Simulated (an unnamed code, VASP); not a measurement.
Au in VASP and in the unnamed code

```xyz
1
Lattice="0.0000 2.0989 2.0989 2.0989 0.0000 2.0989 2.0989 2.0989 0.0000" Properties=species:S:1:pos:R:3 pbc="T T T"
Au    0.0000    0.0000    0.0000
```

Alike in both runs: functional RPBE; k mesh 13 × 13 × 13; occupations fermi-dirac, width 0.1 eV; no spin polarisation.

The unnamed code relaxed the structure, and its values are those at the end. VASP's run is a single point on that final structure, the one shown.

|  | VASP | unnamed code |
| --- | --- | --- |
| version | VASP 6.6.1 | unnamed code |
| potentials or method | VASP PAW PBE potentials, release 64 (Au) | plane waves (420 eV) with PAW, scalar-relativistic |
| plane-wave cutoff (eV) | 500 | 420 |
| valence electrons in the cell | 11 | 19 |

The unnamed code gave:

| Item | Value |
| --- | --- |
| pressure (GPa) | 0.0 |

Task: What did VASP give for the same quantities?

Result: Pressure (GPa): -0.2.

VASP's potentials were made for PBE, not for RPBE. The functional is the same, so the differences come from potentials, cutoffs and numerics. VASP's potentials hold 11 valence electrons a cell and the unnamed code's 19, so a difference there can come from the potentials and not from the codes.

Neither program's run includes spin-orbit coupling.
